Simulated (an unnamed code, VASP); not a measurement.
# Mg in VASP and in the unnamed code

```xyz
1
Lattice="-1.4765 1.4765 1.4470 1.4765 -1.4765 1.4470 1.4765 1.4765 -1.4470" Properties=species:S:1:pos:R:3 pbc="T T T"
Mg    0.0000    0.0000    0.0000
```

Change from the starting cell: zz strain of -2 %, PAW files.

Alike in both runs: task electric field gradients; functional PBE; k mesh 16 × 16 × 16; occupations fermi-dirac, width 0.05 eV; no spin polarisation.

|  | VASP | unnamed code |
| --- | --- | --- |
| version | VASP 6.6.1 | unnamed code |
| potentials or method | VASP PAW PBE potentials, release 64 (Mg) | PAW with the unnamed code's default frozen-core files, scalar-relativistic |
| plane-wave cutoff (eV) | 520 | 420 |
| valence electrons in the cell | 2 | 10 |

|  | VASP | unnamed code | unnamed code less VASP |
| --- | --- | --- | --- |
| pressure (GPa) | 68.3 | 67.4 | -0.96 |
| traceless stress, the component that is largest in VASP (GPa) | 1.08 | 1.06 | -0.023 |
| size of Vzz on the site where it differs most (V/Å²) | 1.2 | 1.2 | +0.03 |

Both programs put the cell under a high pressure, so it lies far from rest at this level. With one functional, cell and mesh, what is left measures potentials, basis and numerics. VASP's potentials hold 2 valence electrons a cell and the unnamed code's 10, so a difference there can come from the potentials and not from the codes.

Noted on VASP's run: the cell as given lies far from equilibrium.

Cost of the runs:

|  | VASP | unnamed code |
| --- | --- | --- |
| wall time | not given | 2.3 s |
| run on | 1 core | 1 thread |
| processor | Intel Xeon Platinum 8375C (Ice Lake) | Arm Neoverse V2 |
| launch command | `mpirun -np 1 vasp_std > vasp.out` | `dft run input.yaml --threads 1 --pin off --max-ram 3072MiB --backend cpu --events-out ev --progress --plain --runs-dir out` |

Each run was timed once on a shared host, so it is rough. A run may also have computed things that aren't shown. The unnamed code was a development build.
